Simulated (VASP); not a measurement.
Write the native input for VASP 6.6.1 that does the following.

| Property | Result |
| --- | --- |
| Task | single point |
| Functional | r2SCAN |
| Potentials or basis | VASP PAW PBE potentials, release 64 (Zr_sv, Rh_pv) |
| Cutoff | 520 eV |
| k mesh | 4 × 4 × 4 |
| Occupations | fermi-dirac, width 0.15 eV |
| Spin | no spin polarisation |
| Dipole correction | no |
| Further INCAR settings | ALGO = Normal; EDIFF = 1e-06; NBANDS = 36 |

The system is ZrRh3.

```
Zr Rh
1.0
     3.81496   -0.03274    0.03773
    -0.03274    3.99381   -0.02226
     0.03773   -0.02226    3.92088
Zr Rh
1 3
Cartesian
  3.7664 0.0811 3.8833
  3.7362 1.9289 1.9863
  1.9086 3.9641 2.0354
  1.9831 2.0895 3.7119
```

One way to write it, as run:

POSCAR

```
ZrRh3
1.0
    3.8149604556     -0.0327352587      0.0377269114
   -0.0327352587      3.9938113732     -0.0222627712
    0.0377269114     -0.0222627712      3.9208833267
Zr Rh
1 3
Direct
    0.9778600000      0.0337800000      0.9812100000
    0.9786600000      0.4937900000      0.4999900000
    0.5037200000      0.9996000000      0.5199400000
    0.5150500000      0.5326800000      0.9447800000
```

INCAR.step1

```
SYSTEM = ZrRh3
PREC = Accurate ; ENCUT = 520
ISMEAR = -1 ; SIGMA = 0.15
LREAL = .False. ; LASPH = .True.
NELM = 60 ; NBANDS = 36
GGA = PE ; ALGO = Normal
EDIFF = 1E-4 ; LWAVE = .True.
LCHARG = .False.
```

INCAR.step2

```
SYSTEM = ZrRh3
PREC = Accurate ; ENCUT = 520
EDIFF = 1E-6 ; ISMEAR = -1
SIGMA = 0.15 ; LREAL = .False.
LASPH = .True. ; NELM = 60
ALGO = Normal ; ISIF = 2
LWAVE = .False. ; LCHARG = .True.
METAGGA = R2SCAN ; LMIXTAU = .True.
LELF = .True. ; LVHAR = .True.
NBANDS = 36 ; ISTART = 1
```

KPOINTS

```
regular mesh
0
Gamma
  4 4 4
  0 0 0
```

Potentials or basis: VASP PAW PBE potentials, release 64 (Zr_sv, Rh_pv).

Run with:

```bash
$ cat potpaw_PBE.64/Zr_sv/POTCAR potpaw_PBE.64/Rh_pv/POTCAR > POTCAR
$ cp INCAR.step1 INCAR
$ mpirun -np 1 vasp_std > vasp.out
$ cp INCAR.step2 INCAR
$ mpirun -np 1 vasp_std > vasp.out
```

Results of the run:

```yaml
Pressure: 12.7 GPa
Largest_force: 3.637 eV/Å
```

Caveat: the k points lie up to 0.41 Å⁻¹ apart; the PAW data sets were made with another functional, which shifts forces and pressure a little.

Run time: 110 s on 1 thread of Intel(R) Xeon(R) 6975P-C (Granite Rapids) (shared host), peak memory 0.2 GiB.
